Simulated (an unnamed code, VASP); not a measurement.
# Hf2N in VASP and in the unnamed code

Contents of INCAR:

```
SYSTEM = Hf2N
PREC = Accurate
ENCUT = 520
EDIFF = 1E-6
ISMEAR = 0
SIGMA = 0.15
LREAL = .FALSE.
LASPH = .TRUE.
NELM = 60
ALGO = Normal
ISIF = 2
LWAVE = .FALSE.
LCHARG = .FALSE.
GGA = PS
NBANDS = 34
```

KPOINTS

```
Automatic mesh
0
G
  8 8 14
  0 0 0
```

File POSCAR:

```
Hf2N
1.0
    5.1501009623      0.0000000000      0.0000000000
    0.0000000000      5.1501009623      0.0000000000
    0.0000000000      0.0000000000      3.1387213112
Hf N
4 2
Direct
    0.2954631013      0.2954631013      0.0000000000
    0.7045368987      0.7045368987      0.0000000000
    0.7954631013      0.2045368987      0.5000000000
    0.2045368987      0.7954631013      0.5000000000
    0.0000000000      0.0000000000      0.0000000000
    0.5000000000      0.5000000000      0.5000000000
```

Input for the unnamed code:

```yaml
crystal:
  lattice:
    - [5.1501009623, 0.0, 0.0]
    - [0.0, 5.1501009623, 0.0]
    - [0.0, 0.0, 3.1387213112]
  atoms:
    - { symbol: Hf, position: [0.2954631013, 0.2954631013, 0.0] }
    - { symbol: Hf, position: [0.7045368987, 0.7045368987, 0.0] }
    - { symbol: Hf, position: [0.7954631013, 0.2045368987, 0.5] }
    - { symbol: Hf, position: [0.2045368987, 0.7954631013, 0.5] }
    - { symbol: "N", position: [0.0, 0.0, 0.0] }
    - { symbol: "N", position: [0.5, 0.5, 0.5] }
basis:
  ecutwfc: 520.0
kpoints:
  mp_grid: { grid: [8, 8, 14] }
hamiltonian:
  xc: pbesol
  pseudopotentials: { kind: paw, paw: { folder: soft_1 } }
scf:
  occupations: { method: gaussian, width: 0.15 }
output:
  forces: true
  stress: true
  eigenvalues: true
```

Alike in both runs: task single point; functional PBEsol; k mesh 8 × 8 × 14; occupations gaussian, width 0.15 eV; no spin polarisation.

|  | VASP | unnamed code |
| --- | --- | --- |
| version | VASP 6.6.1 | unnamed code |
| potentials or method | VASP PAW PBE potentials, release 64 (Hf_pv, N) | scalar-relativistic, plane waves, PAW |
| plane-wave cutoff (eV) | 520 | 520 |
| valence electrons in the cell | 50 | 114 |

The unnamed code gave:

| Quantity | Value |
| --- | --- |
| gap on the k mesh at the Fermi level (eV) | none |
| pressure (GPa) | 20.5 |
| traceless stress, the component that is largest in VASP (GPa) | 0.62 |
| rms of the force components (eV/Å) | 0.088 |

Problem. Estimate VASP's values.

Solution. gap on the k mesh at the Fermi level (eV): none; pressure (GPa): 19.6; traceless stress, the component that is largest in VASP (GPa): 0.47; rms of the force components (eV/Å): 0.086.

VASP's potentials were made for PBE, not for PBEsol, and the unnamed code warns of the same on its side. Atom by atom the forces differ by 0.002 eV/Å (rms over components). A gap of «none» marks a metal or a gap that the smearing closes. VASP's potentials hold 50 valence electrons a cell and the unnamed code's 114, so a difference there can come from the potentials and not from the codes.

Spin-orbit coupling is off throughout.

How long it took:

|  | VASP | unnamed code |
| --- | --- | --- |
| wall time | not given | 13 s |
| run on | 1 core | 4 threads |
| processor | Intel Xeon 6975P-C (Granite Rapids) | Arm Neoverse V2 |
| launch command | `mpirun -np 1 vasp_std > vasp.out` | `dft run input.yaml --threads 4 --pin off --max-ram 8192MiB --backend cpu --events-out ev --progress --plain --runs-dir out` |

Each run was timed once on a shared host, so it is rough. A time includes anything else that the run computed. The unnamed code was a development build. These times show the scale of the cost.
